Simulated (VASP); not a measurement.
A run of VASP 6.6.1 is set up as follows.

INCAR

```
SYSTEM = FeS2
PREC     = Accurate       ! precision mode
ENCUT    = 690            ! plane-wave cutoff, eV
EDIFF    = 1E-6           ! SCF threshold, eV
ISMEAR   = 0              ! smearing method
SIGMA    = 0.01           ! smearing width, eV
LREAL    = .False.        ! projectors in reciprocal space
LASPH    = .True.         ! aspherical terms in the spheres
NELM     = 120            ! most SCF steps
ALGO     = Normal         ! electronic algorithm
ISIF     = 2              ! what is computed and relaxed
LWAVE    = .False.        ! write WAVECAR
LCHARG   = .True.         ! write CHGCAR
GGA      = PE             ! functional
LELF     = .True.         ! ELF
LVHAR    = .True.       
NBANDS   = 68             ! bands
GGA_COMPAT= .False.
```

The input KPOINTS:

```
regular mesh
0
Gamma
  4 4 4
  0 0 0
```

POSCAR

```
FeS2
1.0
    5.2930455806      0.0000000000      0.0000000000
    0.0000000000      5.2930455806      0.0000000000
    0.0000000000      0.0000000000      5.2930455806
Fe S
4 8
Direct
    0.0000000000      0.5000000000      0.5000000000
    0.5000000000      0.5000000000      0.0000000000
    0.5000000000      0.0000000000      0.5000000000
    0.0000000000      0.0000000000      0.0000000000
    0.3826532222      0.1173467778      0.8826532222
    0.1173467778      0.8826532222      0.3826532222
    0.8826532222      0.3826532222      0.1173467778
    0.6173467778      0.6173467778      0.6173467778
    0.3826532222      0.3826532222      0.3826532222
    0.1173467778      0.6173467778      0.8826532222
    0.8826532222      0.1173467778      0.6173467778
    0.6173467778      0.8826532222      0.1173467778
```

Potentials or basis: VASP PAW PBE potentials, release 64 (Fe_sv, S).

The run is started by

```sh
$ cat potpaw_PBE.64/Fe_sv/POTCAR potpaw_PBE.64/S/POTCAR > POTCAR
$ mpirun -np 1 vasp_std > vasp.out
```

Q: What does it give for the largest force?

A: 0.037 eV/Å.

Q: Estimate the band gap on the k mesh.

A: 0.38 eV (least direct gap 0.43 eV).

Q: Estimate the pressure.

A: 10.5 GPa.

Forces in eV/Å, atoms in the order of the input:
```
Fe   0.000  0.000  0.000
Fe   0.000  0.000  0.000
Fe   0.000  0.000  0.000
Fe   0.000  0.000  0.000
S   -0.021  0.021 -0.021
S    0.021 -0.021 -0.021
S   -0.021 -0.021  0.021
S    0.021  0.021  0.021
S   -0.021 -0.021 -0.021
S    0.021  0.021 -0.021
S   -0.021  0.021  0.021
S    0.021 -0.021  0.021
```

Caveat: the cell stands under pressure. Spin polarisation is off, so any magnetic state and its effect on volume and gap are missing.

The PBE single point behind this (12 atoms in its input) took 6.6 min (wall time) on one MPI rank of Intel Xeon Platinum 8259CL (Skylake/Cascade Lake). The host was shared, so the time is rough.
